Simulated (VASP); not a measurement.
Crystal: Mg5ZnS6.

```
CELL_PARAMETERS angstrom
-0.09172 0.03754 6.42507
6.94460 0.13912 -0.09866
-3.35182 5.98303 0.08430
ATOMIC_POSITIONS crystal
Mg 0.02768 0.98594 0.69598
Mg 0.00195 0.64042 0.96031
Mg 0.03522 0.34982 0.33795
Mg 0.51951 0.32137 0.70105
Mg 0.49879 0.69241 0.30120
Zn 0.51052 0.03285 0.02255
S 0.36700 0.99439 0.64366
S 0.40513 0.69539 0.02816
S 0.38779 0.31701 0.28561
S 0.86705 0.32300 0.69146
S 0.82177 0.00176 0.02926
S 0.86758 0.64562 0.30280
```

```yaml
Program: VASP 6.6.1
Task: relaxation of cell and atoms
Functional: PBE
Potentials_or_basis: VASP PAW PBE potentials, release 64 (Mg, Zn, S)
Cutoff: 600 eV
k_mesh: 2 × 3 × 3
Occupations: gaussian, width 0.1 eV
Spin: no spin polarisation
```

At the start: pressure 5.5 GPa; volume 22.49 Å³/atom.

Task: Where does the relaxation end?

Result: Over 25 steps the energy falls by 324.4 meV/atom and the volume is 22.59 Å³/atom (+0.4 %); space group P1 (No. 1, to 0.1 Å) before, P31m (No. 157, to 0.1 Å).

Step by step:
```csv
step,energy change (eV),largest force (eV/Å),pressure (GPa),volume (Å³)
1,0.0000,7.1688,5.51,269.89
2,-2.5611,0.9940,-4.19,301.00
3,-2.6705,1.0175,-2.90,292.09
4,-2.6747,1.0014,-3.15,293.53
5,-3.3020,0.8654,-1.00,277.44
6,-3.4758,0.9188,1.60,264.32
7,-3.6840,0.6955,0.66,267.51
8,-3.7048,0.5632,0.38,268.87
9,-3.7911,0.3170,-0.32,272.02
10,-3.8149,0.3022,-0.86,274.76
11,-3.8523,0.2262,0.26,269.55
12,-3.8528,0.2312,0.40,268.93
13,-3.8717,0.1382,0.16,270.04
14,-3.8761,0.1518,-0.02,270.90
15,-3.8825,0.0847,-0.07,271.15
16,-3.8830,0.0852,-0.09,271.24
17,-3.8864,0.0595,0.08,270.45
18,-3.8868,0.0752,0.17,270.08
19,-3.8889,0.0592,-0.07,271.24
20,-3.8889,0.0584,-0.09,271.32
21,-3.8906,0.0434,-0.02,270.98
22,-3.8908,0.0502,0.02,270.79
23,-3.8919,0.0358,0.03,270.77
24,-3.8920,0.0391,0.03,270.76
25,-3.8925,0.0230,-0.04,271.10
```

Final structure:
```cif
data_structure
_symmetry_space_group_name_H-M 'P 1'
_symmetry_Int_Tables_number 1
_cell_length_a 6.4677
_cell_length_b 6.9626
_cell_length_c 6.9483
_cell_angle_alpha 119.952
_cell_angle_beta 90.062
_cell_angle_gamma 89.986
_cell_volume 271.10
loop_
_atom_site_label
_atom_site_type_symbol
_atom_site_fract_x
_atom_site_fract_y
_atom_site_fract_z
_atom_site_occupancy
Mg1 Mg 0.00305 0.99997 0.66996 1
Mg2 Mg 0.00250 0.66885 0.00048 1
Mg3 Mg 0.00198 0.32938 0.33027 1
Mg4 Mg 0.50258 0.33484 0.66651 1
Mg5 Mg 0.50260 0.66693 0.33358 1
Zn1 Zn 0.50472 0.00025 0.99921 1
S1 S 0.38521 0.00102 0.67618 1
S2 S 0.38460 0.67735 0.99995 1
S3 S 0.38414 0.32328 0.32232 1
S4 S 0.88376 0.33288 0.66696 1
S5 S 0.87086 0.99896 0.00014 1
S6 S 0.88400 0.66629 0.33446 1
```

Caveat: the k points lie up to 0.49 Å⁻¹ apart in the final cell.

Cost: a run of the PBE cell relaxation behind this (12 atoms in its input) took 28 min (wall time) on one MPI rank of Intel Xeon 6975P-C (Granite Rapids). Launch command: `mpirun -np 1 vasp_std > vasp.out`. The host was shared with other jobs.
